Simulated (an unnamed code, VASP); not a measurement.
One calculation of CuF, two programs

File INCAR:

```
SYSTEM = CuF
ALGO = Normal ; EDIFF = 1E-6
ENCUT = 820 ; GGA = PE
GGA_COMPAT = .False. ; ISIF = 2
ISMEAR = -1 ; LASPH = .True.
LCHARG = .True. ; LELF = .True.
LREAL = .False. ; LVHAR = .True.
LWAVE = .False. ; NBANDS = 34
NELM = 120 ; PREC = Accurate
SIGMA = 0.02
```

KPOINTS

```
k-points
0
Gamma
  9 9 4
  0 0 0
```

File POSCAR:

```
CuF
1.0
    2.7897758173      0.0000000000      0.0000000000
   -1.3948879087      2.4160167287      0.0000000000
    0.0000000000      0.0000000000      6.7211226191
Cu F
2 2
Direct
    0.3333333333      0.6666666667      0.0459865616
    0.6666666667      0.3333333333      0.5459865616
    0.3333333333      0.6666666667      0.3290134384
    0.6666666667      0.3333333333      0.8290134384
```

Input for the unnamed code:

```yaml
crystal:
  lattice:
    - [2.7897758173, 0.0, 0.0]
    - [-1.3948879087, 2.4160167287, 0.0]
    - [0.0, 0.0, 6.7211226191]
  atoms:
    - { symbol: Cu, position: [0.3333333333, 0.6666666667, 0.0459865616] }
    - { symbol: Cu, position: [0.6666666667, 0.3333333333, 0.5459865616] }
    - { symbol: F, position: [0.3333333333, 0.6666666667, 0.3290134384] }
    - { symbol: F, position: [0.6666666667, 0.3333333333, 0.8290134384] }
kpoints:
  mp_grid: { grid: [9, 9, 4] }
hamiltonian:
  xc: pbe
scf:
  occupations: { method: fermi_dirac, width: 0.02 }
  n_extra_bands: 5
output:
  forces: true
  stress: true
  eigenvalues: true
accuracy: low
```

Alike in both runs: task single point; functional PBE; k mesh 9 × 9 × 4; occupations fermi-dirac, width 0.02 eV; no spin polarisation.

|  | VASP | unnamed code |
| --- | --- | --- |
| version | VASP 6.6.1 | unnamed code |
| potentials or method | VASP PAW PBE potentials, release 64 (Cu_sv_GW, F) | plane waves |
| plane-wave cutoff (eV) | 820 | 420 |
| valence electrons in the cell | 52 | 52 |

```csv
,VASP,unnamed code,unnamed code less VASP
pressure (GPa),5.2,5.7,+0.55
"traceless stress, the component that is largest in VASP (GPa)",2.69,2.53,-0.161
rms of the force components (eV/Å),0.008,0.017,+0.0087
```

Atom by atom the forces differ by 0.009 eV/Å (rms over components).

Cost of the runs:

- unnamed code: 1.7 s of wall time on 4 threads (processor not recorded), started by `dft run input.yaml --threads 4 --pin off --max-ram 3686MiB --backend cpu --events-out ev --progress --plain --runs-dir out`.

Each time is that of a single run on a host shared with other jobs, which can slow it. A time includes anything else that the run computed. The unnamed code was a development build. These times show the scale of the cost.
